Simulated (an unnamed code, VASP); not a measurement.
Two plane-wave programs on TiH3Br

```xyz
5
Lattice="3.3288 0.0000 0.0000 0.0000 3.3288 0.0000 0.0000 0.0000 5.5650" Properties=species:S:1:pos:R:3 pbc="T T T"
Ti    1.6644    1.6644    3.9896
H     0.0000    1.6644    3.0285
H     1.6644    0.0000    3.0285
H     1.6644    1.6644    0.0968
Br    0.0000    0.0000   -0.2788
```

Change from the starting cell: species swapped into the PrBPt3 type (P4mm, No. 99).

Alike in both runs: functional PBE; k mesh 4 × 4 × 4; occupations gaussian, width 0.1 eV; collinear spin.

The unnamed code relaxed the structure, and its values are those at the end. VASP's run is a single point on that final structure, the one shown.

|  | VASP | unnamed code |
| --- | --- | --- |
| version | VASP 6.6.1 | unnamed code |
| potentials or method | VASP PAW PBE potentials, release 64 (Ti_sv, H, Br) | scalar-relativistic, plane waves, PAW |
| plane-wave cutoff (eV) | 520 | 420 |
| valence electrons in the cell | 22 | 22 |

VASP gave:

- gap on the k mesh at the Fermi level (eV): 1.59
- least direct gap on the mesh (eV): 1.66
- pressure (GPa): 0.1
- rms of the force components (eV/Å): 0.014
- net moment per atom (μB): 0.00

Q: Which values does the unnamed code return?

A: gap on the k mesh at the Fermi level (eV): 1.60; least direct gap on the mesh (eV): 1.67; pressure (GPa): 0.2; rms of the force components (eV/Å): 0.010; net moment per atom (μB): 0.00.

The unnamed code's warnings: seeded moment not kept.

The k mesh is coarse, so the values compare programs but aren't converged.

How long it took:

- unnamed code: 74 s of wall time on 1 thread of an Intel Xeon Platinum 8488C (Sapphire Rapids), started by `dft run input.yaml --threads 1 --pin off --max-ram 2560MiB --backend cpu --events-out ev --progress --plain --runs-dir out`.

Each time is that of a single run on a host shared with other jobs, which can slow it. The unnamed code's time covers its whole relaxation, of 13 steps. The unnamed code was a development build. These times show the scale of the cost.
